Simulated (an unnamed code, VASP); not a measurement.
**Two plane-wave programs on Al12H**

```
Al H
1.0
     5.63146    0.00000    0.00000
    -2.81573    4.87699    0.00000
     0.00000    0.00000   21.66843
Al H
12 1
Direct
  0.33333 0.16667 0.18460
  0.33333 0.66667 0.18460
  0.83333 0.16667 0.18460
  0.83333 0.66667 0.18460
  0.16667 0.33333 0.29005
  0.16667 0.83333 0.29005
  0.66667 0.33333 0.29005
  0.66667 0.83333 0.29005
  0.00000 0.00000 0.39543
  0.00000 0.50000 0.39543
  0.50000 0.00000 0.39543
  0.50000 0.50000 0.39543
  0.00000 0.08333 0.52465
```

Alike in both runs: task single point; functional PBE; dispersion D3(BJ); k mesh 6 × 6 × 1; occupations gaussian, width 0.1 eV; no spin polarisation.

|  | VASP | unnamed code |
| --- | --- | --- |
| version | VASP 6.6.1 | unnamed code |
| potentials or method | VASP PAW PBE potentials, release 64 (Al, H) | scalar-relativistic, plane waves, PAW |
| plane-wave cutoff (eV) | 520 | 420 |
| valence electrons in the cell | 37 | 37 |

|  | VASP | unnamed code | unnamed code less VASP |
| --- | --- | --- | --- |
| gap on the k mesh at the Fermi level (eV) | none | none | - |
| rms of the force components (eV/Å) | 0.298 | 0.298 | -0.0001 |
| work function, face that differs most (eV) | 3.95 | 3.95 | -0.002 |

Atom by atom the forces differ by 0.000 eV/Å (rms over components). A gap of «none» marks a metal or a gap that the smearing closes.

How long it took:

- unnamed code: 74 s of wall time on 1 thread of an Arm Neoverse N1, started by `dft run input.yaml --threads 1 --pin off --max-ram 3072MiB --backend cpu --events-out ev --progress --plain --runs-dir out`.

Each run was timed once on a shared host, so it is rough. A run may also have computed things that aren't shown. The unnamed code was a development build. These times show the scale of the cost.
